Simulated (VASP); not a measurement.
# GaAs (Imm2) in VASP: a series of runs, part 2 of 2

VASP 6.6.1. The steps go on from the part before.

### Step 3. Single point, PBEsol

Input file INCAR:

```
SYSTEM = GaAs
  ALGO = Normal
  EDIFF = 1E-6
  ENCUT = 500
  GGA = PS
  GGA_COMPAT = .FALSE.
  ISIF = 2
  ISMEAR = 0
  LASPH = .TRUE.
  LCHARG = .FALSE.
  LREAL = .FALSE.
  LWAVE = .FALSE.
  NBANDS = 16
  NELM = 120
  PREC = Accurate
  SIGMA = 0.01
```

Input file KPOINTS:

```
k-points
0
G
  4 4 4
  0 0 0
```

Input file POSCAR:

```
GaAs
1.0
    0.0223272610      2.8235503875      2.8012231264
    2.8235503875      0.0223272610      2.8012231264
    2.8458776485      2.8458776485      0.0000000000
Ga As
1 1
Direct
    0.0011708937      0.0011708937     -0.0011708937
    0.2488291063      0.2488291063      0.2511708937
```

Potentials or basis: VASP PAW PBE potentials, release 64 (Ga_d, As).

Command:

```console
cat potpaw_PBE.64/Ga_d/POTCAR potpaw_PBE.64/As/POTCAR > POTCAR
mpirun -np 1 vasp_std > vasp.out
```

OUTCAR:

```text
SYSTEM = GaAs
   EDIFF = 1E-6
   ENCUT = 500
   GGA = PS
   ISIF = 2
   ISMEAR = 0
   LASPH = .TRUE.
   LREAL = .FALSE.
   NELM = 120
   PREC = Accurate

 ion  position               nearest neighbor table
   1  0.001  0.001  0.999-   2 2.43   2 2.43   2 2.44   2 2.44
   2  0.249  0.249  0.251-   1 2.43   1 2.43   1 2.44   1 2.44

  LATTYP: Found a body centered orthorhombic cell.
 ALAT       =     3.9615277367
 B/A-ratio  =     1.0159410800
 C/A-ratio  =     1.4142135623

  Lattice vectors:

 A1 = (   2.8235503875,   0.0223272610,  -2.8012231264)
 A2 = (  -2.8235503875,  -0.0223272610,  -2.8012231264)
 A3 = (   0.0223272610,   2.8235503875,   2.8012231264)

Analysis of symmetry for initial positions (statically):
=====================================================================
 Subroutine PRICEL returns:
 Original cell was already a primitive cell.

 Routine SETGRP: Setting up the symmetry group for a
 body centered orthorhombic supercell.

 Subroutine GETGRP returns: Found  4 space group operations
 (whereof  4 operations were pure point group operations)
 out of a pool of  8 trial point group operations.

The static configuration has the point symmetry C_2v.

Analysis of symmetry for dynamics (positions and initial velocities):
=====================================================================
 Subroutine PRICEL returns:
 Original cell was already a primitive cell.

 Routine SETGRP: Setting up the symmetry group for a
 body centered orthorhombic supercell.

 Subroutine GETGRP returns: Found  4 space group operations
 (whereof  4 operations were pure point group operations)
 out of a pool of  8 trial point group operations.

The dynamic configuration has the point symmetry C_2v.

 Subroutine INISYM returns: Found  4 space group operations
 (whereof  4 operations are pure point group operations),
 and found     1 'primitive' translations

[... 104 lines left out ...]
   IALGO  =     38    algorithm
   IMIX   =      4    mixing-type and parameters
     AMIX     =   0.40;   BMIX     =  1.00
     AMIX_MAG =   1.60;   BMIX_MAG =  1.00
  volume/ion in A,a.u.               =      22.33       150.70
  Fermi-wavevector in a.u.,A,eV,Ry     =   1.209257  2.285164 19.895819  1.462301
  Thomas-Fermi vector in A             =   2.344840
   LORBIT       =      0    0 simple, 1 ext, 2 COOP (PROOUT), +10 PAW based schemes
   GGA     = PS    functional components
   LHFCALC =     F    Hartree Fock is set to
   AEXX    =    0.0000 exact exchange contribution
   IVDW    =     0    specifies the selected vdW correction
   LEPSILON=     F    determine dielectric tensor
   LRPA    =     F    only Hartree local field effects (RPA)
 non-spin polarized calculation
 Gauss-broadening in eV      SIGMA  =   0.01
  energy-cutoff  :      500.00
  volume of cell :       44.66
 maximum number of plane-waves:      1151
 NGX is ok and might be reduce to    30
   NGX = 15   NGY = 15   NGZ = 15

 number of electron      18.0000002 magnetization

 Free energy of the ion-electron system (eV)
  ---------------------------------------------------
  ext. energy  EPLUGINS =         0.00000000
  ---------------------------------------------------
  free energy    TOTEN  =        -8.89986065 eV

  energy without entropy =       -8.89986065  energy(sigma->0) =       -8.89986065

 E-fermi :   4.1308     XC(G=0):  -9.8013

 val. band max:        4.0152818592   @ k =   0.0000   0.0000   0.0000
 cond. band min:       4.4875903067   @ k =   0.0000   0.0000   0.0000
 fundamental gap:      0.4723084476
 Fermi energy:         4.1307788759

 k-point     1 :       0.0000    0.0000    0.0000
  band No.  band energies     occupation
      1     -10.8904      2.00000
      2     -10.8900      2.00000
      3     -10.8882      2.00000
      4     -10.8089      2.00000
      5     -10.8076      2.00000
      6      -8.8753      2.00000
[... 319 lines left out ...]
      3     -10.8434      2.00000
      4     -10.8186      2.00000
      5     -10.8049      2.00000
      6      -6.2320      2.00000
[... 8 lines left out ...]
     15      16.0523      0.00000
     16      17.2049      0.00000

------------------------ aborting loop because EDIFF is reached ----------------------------------------

  FORCE on cell =-STRESS in cart. coord.  units (eV):
  Direction    XX          YY          ZZ          XY          YZ          ZX
  --------------------------------------------------------------------------------------
  -------------------------------------------------------------------------------------
  Total        0.3646871      0.3646871      0.4952963     -0.2324506      0.0000000      0.0000000
  in kB       13.0824584     13.0824584     17.7678159     -8.3387251      0.0000000      0.0000000
  external PRESSURE =      14.6442443 kB  Pullay stress =       0.0000000 kB

 VOLUME and BASIS-vectors are now :
 -----------------------------------------------------------------------------
  energy-cutoff  :      500.00
  volume of cell :       44.66
      direct lattice vectors                 reciprocal lattice vectors
     0.022327261  2.823550388  2.801223126    -0.178493457  0.178493457  0.178493457
     2.823550388  0.022327261  2.801223126     0.178493457 -0.178493457  0.178493457
     2.845877649  2.845877649  0.000000000     0.175692725  0.175692725 -0.178493457

 POSITION                                       TOTAL-FORCE (eV/Angst)
 -----------------------------------------------------------------------------------
      2.84588      2.84588      0.00656         0.000000      0.000000     -0.010226
      1.42294      1.42294      1.39405        -0.000000     -0.000000      0.010226
 -----------------------------------------------------------------------------------
    total drift:                               -0.000002     -0.000002     -0.000273

  FREE ENERGIE OF THE ION-ELECTRON SYSTEM (eV)
  ---------------------------------------------------
  free  energy   TOTEN  =        -8.8998606475 eV

  energy  without entropy=       -8.8998606475  energy(sigma->0) =       -8.89986065
```

OSZICAR:

```text
N       E                     dE             d eps       ncg     rms          rms(c)
DAV:   1     0.787768904038E+02    0.78777E+02   -0.85838E+03   584   0.155E+03
DAV:   2    -0.273119405046E+01   -0.81508E+02   -0.77839E+02   664   0.293E+02
DAV:   3    -0.903726767225E+01   -0.63061E+01   -0.62866E+01   664   0.647E+01
DAV:   4    -0.913181533971E+01   -0.94548E-01   -0.94529E-01   752   0.868E+00
DAV:   5    -0.913305599790E+01   -0.12407E-02   -0.12406E-02   696   0.934E-01    0.304E+00
DAV:   6    -0.893856135331E+01    0.19449E+00   -0.25231E-01   880   0.970E+00    0.180E+00
DAV:   7    -0.890111946101E+01    0.37442E-01   -0.73064E-02   840   0.219E+00    0.557E-01
DAV:   8    -0.889951959013E+01    0.15999E-02   -0.11551E-02   752   0.122E+00    0.121E-01
DAV:   9    -0.889978102128E+01   -0.26143E-03   -0.84861E-04   688   0.352E-01    0.450E-02
DAV:  10    -0.889983070356E+01   -0.49682E-04   -0.67656E-05   816   0.887E-02    0.247E-02
DAV:  11    -0.889986077219E+01   -0.30069E-04   -0.34712E-05   616   0.616E-02    0.324E-03
DAV:  12    -0.889986064747E+01    0.12472E-06   -0.13187E-06   640   0.184E-02
   1 F= -.88998606E+01 E0= -.88998606E+01  d E =-.102865E-61
```

It took 10 s on 1 thread of AMD EPYC 7R13 (Zen 3), shared host; peak memory 0.14 GiB.

Results:

```
Free energy            : -8.8999 eV
Pressure               : 1.5 GPa
Largest force          : 0.010 eV/Å
Band gap on the k mesh : 0.47 eV
```

Forces on the atoms (eV/Å):
```
Ga   0.000  0.000 -0.010
As   0.000  0.000  0.010
```

Caveat: the k points lie up to 0.49 Å⁻¹ apart; semilocal functionals underestimate gaps, and a narrow one can read as zero; the PAW data sets were made with another functional, which shifts forces and pressure a little.
